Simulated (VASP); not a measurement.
# Sr (Pm-3m) in VASP: single point with LDA

Aim: the single point of Sr with LDA.

Program: VASP 6.6.1. These are calculated values, not measurements. Logs are shortened: lines on timing, memory, paths and dates and some standing lists are left out, and cuts for length are marked.

**1. The cell of the first run**

It takes space group Pm-3m (No. 221, cubic). Conventional cell: a = 4.136 Å, b = 4.136 Å, c = 4.136 Å, α = 90.00°, β = 90.00°, γ = 90.00°. Within 5.4 Å of Sr (site symmetry m-3m) lie 6 Sr at 4.14 Å.

This isn't the form of Sr at room conditions, which is fcc.

**2. Single point, LDA**

The input, INCAR:

```
SYSTEM = Sr
PREC = Accurate ; ENCUT = 500
EDIFF = 1E-6 ; ISMEAR = 1
SIGMA = 0.02 ; LREAL = .FALSE.
LASPH = .TRUE. ; NELM = 120
ALGO = Normal ; ISIF = 2
LWAVE = .FALSE. ; LCHARG = .FALSE.
NBANDS = 11 ; GGA_COMPAT = .FALSE.
```

The input, KPOINTS:

```
Automatic mesh
0
G
  6 6 6
  0 0 0
```

The input, POSCAR:

```
Sr
1.0
    4.1358400000      0.0000000000      0.0000000000
    0.0000000000      4.1358400000      0.0000000000
    0.0000000000      0.0000000000      4.1358400000
Sr
1
Direct
    0.0000000000      0.0000000000      0.0000000000
```

Potentials or basis: VASP PAW LDA potentials, release 64 (Sr_sv).

On the command line:

```
$ cat potpaw_LDA.64/Sr_sv/POTCAR > POTCAR
$ mpirun -np 1 vasp_std > vasp.out
```

OUTCAR:

```text
SYSTEM = Sr
   PREC = Accurate
   ENCUT = 500
   EDIFF = 1E-6
   ISMEAR = 1
   LREAL = .FALSE.
   LASPH = .TRUE.
   NELM = 120
   ISIF = 2

 ion  position               nearest neighbor table
   1  0.000  0.000  0.000-

  LATTYP: Found a simple cubic cell.
 ALAT       =     4.1358400000

  Lattice vectors:

 A1 = (   4.1358400000,   0.0000000000,   0.0000000000)
 A2 = (   0.0000000000,   4.1358400000,   0.0000000000)
 A3 = (   0.0000000000,   0.0000000000,   4.1358400000)

Analysis of symmetry for initial positions (statically):
=====================================================================
 Subroutine PRICEL returns:
 Original cell was already a primitive cell.

 Routine SETGRP: Setting up the symmetry group for a
 simple cubic supercell.

 Subroutine GETGRP returns: Found 48 space group operations
 (whereof 48 operations were pure point group operations)
 out of a pool of 48 trial point group operations.

The static configuration has the point symmetry O_h .

Analysis of symmetry for dynamics (positions and initial velocities):
=====================================================================
 Subroutine PRICEL returns:
 Original cell was already a primitive cell.

 Routine SETGRP: Setting up the symmetry group for a
 simple cubic supercell.

 Subroutine GETGRP returns: Found 48 space group operations
 (whereof 48 operations were pure point group operations)
 out of a pool of 48 trial point group operations.

The dynamic configuration has the point symmetry O_h .

 Subroutine INISYM returns: Found 48 space group operations
 (whereof 48 operations are pure point group operations),
 and found     1 'primitive' translations

----------------------------------------------------------------------------------------

                                     Primitive cell

  volume of cell :      70.7443

  direct lattice vectors                    reciprocal lattice vectors
     4.135840000  0.000000000  0.000000000     0.241788851  0.000000000  0.000000000
     0.000000000  4.135840000  0.000000000     0.000000000  0.241788851  0.000000000
     0.000000000  0.000000000  4.135840000     0.000000000  0.000000000  0.241788851

  length of vectors
     4.135840000  4.135840000  4.135840000     0.241788851  0.241788851  0.241788851

  position of ions in fractional coordinates (direct lattice)
     0.000000000  0.000000000  0.000000000

  ion indices of the primitive-cell ions
   primitive index   ion index
                 1           1

----------------------------------------------------------------------------------------

 KPOINTS: Automatic mesh

Automatic generation of k-mesh.
 Grid dimensions read from file:
 generate k-points for:    6    6    6

 Generating k-lattice:

  Cartesian coordinates                     Fractional coordinates (reciprocal lattice)
     0.040298142  0.000000000  0.000000000     0.166666667  0.000000000  0.000000000
     0.000000000  0.040298142  0.000000000     0.000000000  0.166666667  0.000000000
     0.000000000  0.000000000  0.040298142     0.000000000  0.000000000  0.166666667

  Length of vectors
     0.040298142  0.040298142  0.040298142

  Shift w.r.t. Gamma in fractional coordinates (k-lattice)
     0.000000000  0.000000000  0.000000000

 Subroutine IBZKPT returns following result:
 ===========================================

 Found     20 irreducible k-points:

 Following reciprocal coordinates:
            Coordinates               Weight
  0.000000  0.000000  0.000000      1.000000
  0.166667  0.000000  0.000000      6.000000
  0.333333  0.000000  0.000000      6.000000
  0.500000  0.000000  0.000000      3.000000
  0.166667  0.166667  0.000000     12.000000
  0.333333  0.166667  0.000000     24.000000
[... 12 lines left out ...]
  0.500000  0.500000  0.333333      6.000000
  0.500000  0.500000  0.500000      1.000000
   k-points           NKPTS =     20   k-points in BZ     NKDIM =     20   number of bands    NBANDS=     11
   number of dos      NEDOS =    301   number of ions     NIONS =      1
   total plane-waves  NPLWV =  27000
   dimension x,y,z NGX =    30 NGY =   30 NGZ =   30
   dimension x,y,z NGXF=    60 NGYF=   60 NGZF=   60
   ions per type =               1
   NGX,Y,Z   is equivalent  to a cutoff of  12.06, 12.06, 12.06 a.u.
   NGXF,Y,Z  is equivalent  to a cutoff of  24.12, 24.12, 24.12 a.u.
 SYSTEM =  Sr
   PREC   = accura    normal or accurate (medium, high low for compatibility)
   ISTART =      0    job   : 0-new  1-cont  2-samecut
   ICHARG =      2    charge: 1-file 2-atom 10-const
   ISPIN  =      1    spin polarized calculation?
   LNONCOLLINEAR =      F non collinear calculations
   LSORBIT =      F    spin-orbit coupling
   LASPH  =      T    aspherical Exc in radial PAW
   ENCUT  =  500.0 eV  36.75 Ry    6.06 a.u.   7.54  7.54  7.54*2*pi/ulx,y,z
   NELM   =    120;   NELMIN=  2; NELMDL= -5     # of ELM steps
   EDIFF  = 0.1E-05   stopping-criterion for ELM
   LREAL  =      F    real-space projection
   EDIFFG = 0.1E-04   stopping-criterion for IOM
   NSW    =      0    number of steps for IOM
   IBRION =     -1    ionic relax: 0-MD 1-quasi-New 2-CG
   NFREE  =      0    steps in history (QN), initial steepest desc. (CG)
   ISIF   =      2    stress and relaxation
   ISYM   =      2    0-nonsym 1-usesym 2-fastsym
   POTIM  = 0.5000    time-step for ionic-motion
   TEBEG  =    0.0;   TEEND  =   0.0 temperature during run
   PSTRESS=    0.0 pullay stress
   NELECT =      10.0000    total number of electrons
   NUPDOWN=      -1.0000    fix difference up-down
   EMIN   =  10.00;   EMAX   =-10.00  energy-range for DOS
   EFERMI =   0.00;   METHOD = LEGACY
   ISMEAR =     1;   SIGMA  =   0.02  broadening in eV -4-tet -1-fermi 0-gaus
   EFERMI_NEDOS =   21; number of points for ismear=-14 and -15
   IALGO  =     38    algorithm
   IMIX   =      4    mixing-type and parameters
     AMIX     =   0.40;   BMIX     =  1.00
     AMIX_MAG =   1.60;   BMIX_MAG =  1.00
  volume/ion in A,a.u.               =      70.74       477.41
  Fermi-wavevector in a.u.,A,eV,Ry     =   0.852795  1.611548  9.894954  0.727259
  Thomas-Fermi vector in A             =   1.969138
   LORBIT       =      0    0 simple, 1 ext, 2 COOP (PROOUT), +10 PAW based schemes
   GGA     = CA    functional components
   LHFCALC =     F    Hartree Fock is set to
   AEXX    =    0.0000 exact exchange contribution
   IVDW    =     0    specifies the selected vdW correction
   LEPSILON=     F    determine dielectric tensor
   LRPA    =     F    only Hartree local field effects (RPA)
 non-spin polarized calculation
 Methfessel and Paxton  Order N= 1 SIGMA  =   0.02
  energy-cutoff  :      500.00
  volume of cell :       70.74
 maximum number of plane-waves:      1856
   NGX = 15   NGY = 15   NGZ = 15

 number of electron      10.0000001 magnetization

 Free energy of the ion-electron system (eV)
  ---------------------------------------------------
  ext. energy  EPLUGINS =         0.00000000
  ---------------------------------------------------
  free energy    TOTEN  =        -1.34996963 eV

  energy without entropy =       -1.34939639  energy(sigma->0) =       -1.34977855

 E-fermi :   0.4776     XC(G=0):  -6.7843

 val. band max:        0.3814895239   @ k =   0.5000   0.1667   0.1667
 cond. band min:       0.4794398970   @ k =   0.5000   0.3333   0.1667
 fundamental gap:      0.0979503731
 Fermi energy:         0.4775568696

 k-point     1 :       0.0000    0.0000    0.0000
  band No.  band energies     occupation
      1     -36.4778      2.00000
      2     -18.4652      2.00000
      3     -18.4652      2.00000
      4     -18.4652      2.00000
      5      -2.6305      2.00000
      6       1.1864      0.00000
      7       1.1864      0.00000
      8       4.5521      0.00000
      9       4.5521      0.00000
     10       4.5521      0.00000
     11       6.7562      0.00000

 k-point     2 :       0.1667    0.0000    0.0000
  band No.  band energies     occupation
      1     -36.4760      2.00000
      2     -18.5008      2.00000
      3     -18.4623      2.00000
      4     -18.4623      2.00000
      5      -2.3364      2.00000
      6       1.2533      0.00000
      7       1.2836      0.00000
      8       4.0453      0.00000
      9       4.0453      0.00000
     10       4.5866      0.00000
     11       5.6556      0.00000

 k-point     3 :       0.3333    0.0000    0.0000
  band No.  band energies     occupation
      1     -36.4725      2.00000
      2     -18.5708      2.00000
      3     -18.4564      2.00000
      4     -18.4564      2.00000
      5      -1.5558      2.00000
      6       0.9559      0.00000
      7       1.4992      0.00000
      8       3.3958      0.00000
      9       3.3958      0.00000
     10       4.6578      0.00000
     11       5.0801      0.00000

 k-point     4 :       0.5000    0.0000    0.0000
  band No.  band energies     occupation
      1     -36.4707      2.00000
      2     -18.6054      2.00000
      3     -18.4535      2.00000
      4     -18.4535      2.00000
      5      -0.8324      2.00000
      6       0.3019      2.00000
      7       1.6205      0.00000
      8       3.1478      0.00000
      9       3.1478      0.00000
     10       4.6944      0.00000
     11       5.4259      0.00000

 k-point     5 :       0.1667    0.1667    0.0000
  band No.  band energies     occupation
      1     -36.4743      2.00000
      2     -18.4986      2.00000
      3     -18.4965      2.00000
      4     -18.4594      2.00000
      5      -2.0443      2.00000
      6       1.3420      0.00000
      7       1.4018      0.00000
      8       3.4087      0.00000
      9       3.9920      0.00000
     10       4.2360      0.00000
     11       6.2374      0.00000
[... 155 lines left out ...]
 k-point    17 :       0.3333    0.3333    0.3333
  band No.  band energies     occupation
      1     -36.4619      2.00000
      2     -18.5506      2.00000
      3     -18.5478      2.00000
      4     -18.5478      2.00000
      5       0.2860      2.00000
      6       1.6409      0.00000
      7       1.6409      0.00000
      8       2.6136      0.00000
      9       3.1221      0.00000
     10       3.1221      0.00000
     11       6.4514      0.00000

 k-point    18 :       0.5000    0.3333    0.3333
  band No.  band energies     occupation
      1     -36.4602      2.00000
      2     -18.5817      2.00000
      3     -18.5460      2.00000
      4     -18.5442      2.00000
      5       0.7609     -0.00000
      6       1.2518      0.00000
      7       1.5129      0.00000
      8       2.8181      0.00000
      9       3.0734      0.00000
     10       4.0737      0.00000
     11       5.6014      0.00000

 k-point    19 :       0.5000    0.5000    0.3333
  band No.  band energies     occupation
      1     -36.4584      2.00000
      2     -18.5778      2.00000
      3     -18.5778      2.00000
      4     -18.5415      2.00000
      5       0.8980      0.00000
      6       1.3545      0.00000
      7       1.3545      0.00000
      8       2.8066      0.00000
      9       4.2273      0.00000
     10       4.2273      0.00000
     11       5.4945      0.00000

 k-point    20 :       0.5000    0.5000    0.5000
  band No.  band energies     occupation
      1     -36.4567      2.00000
      2     -18.5740      2.00000
      3     -18.5740      2.00000
      4     -18.5740      2.00000
      5       1.1500      0.00000
      6       1.1500      0.00000
      7       1.1500      0.00000
      8       4.4021      0.00000
      9       4.4021      0.00000
     10       4.4021      0.00000
     11       4.8927      0.00000

------------------------ aborting loop because EDIFF is reached ----------------------------------------

  FORCE on cell =-STRESS in cart. coord.  units (eV):
  Direction    XX          YY          ZZ          XY          YZ          ZX
  --------------------------------------------------------------------------------------
  -------------------------------------------------------------------------------------
  Total       -0.7531113     -0.7531113     -0.7531113     -0.0000000      0.0000000     -0.0000000
  in kB      -17.0560550    -17.0560550    -17.0560550     -0.0000000      0.0000000     -0.0000000
  external PRESSURE =     -17.0560550 kB  Pullay stress =       0.0000000 kB

 VOLUME and BASIS-vectors are now :
 -----------------------------------------------------------------------------
  energy-cutoff  :      500.00
  volume of cell :       70.74
      direct lattice vectors                 reciprocal lattice vectors
     4.135840000  0.000000000  0.000000000     0.241788851  0.000000000  0.000000000
     0.000000000  4.135840000  0.000000000     0.000000000  0.241788851  0.000000000
     0.000000000  0.000000000  4.135840000     0.000000000  0.000000000  0.241788851

 POSITION                                       TOTAL-FORCE (eV/Angst)
 -----------------------------------------------------------------------------------
      0.00000      0.00000      0.00000         0.000000      0.000000      0.000000
 -----------------------------------------------------------------------------------
    total drift:                                0.000000      0.000000     -0.000000

  FREE ENERGIE OF THE ION-ELECTRON SYSTEM (eV)
  ---------------------------------------------------
  free  energy   TOTEN  =        -1.3499696314 eV

  energy  without entropy=       -1.3493963942  energy(sigma->0) =       -1.34977855
```

It took 11 s on 1 thread of Intel Xeon 6975P-C (Granite Rapids), shared host; peak memory 0.15 GiB.

What came out:

```yaml
Free_energy: -1.3500 eV
Pressure: -1.7 GPa
Band_gap_on_the_k_mesh: zero (bands 5 and 6 overlap by 0.85 eV)
```

The gap in the log of VASP goes by the Fermi energy; the results here count the filled bands.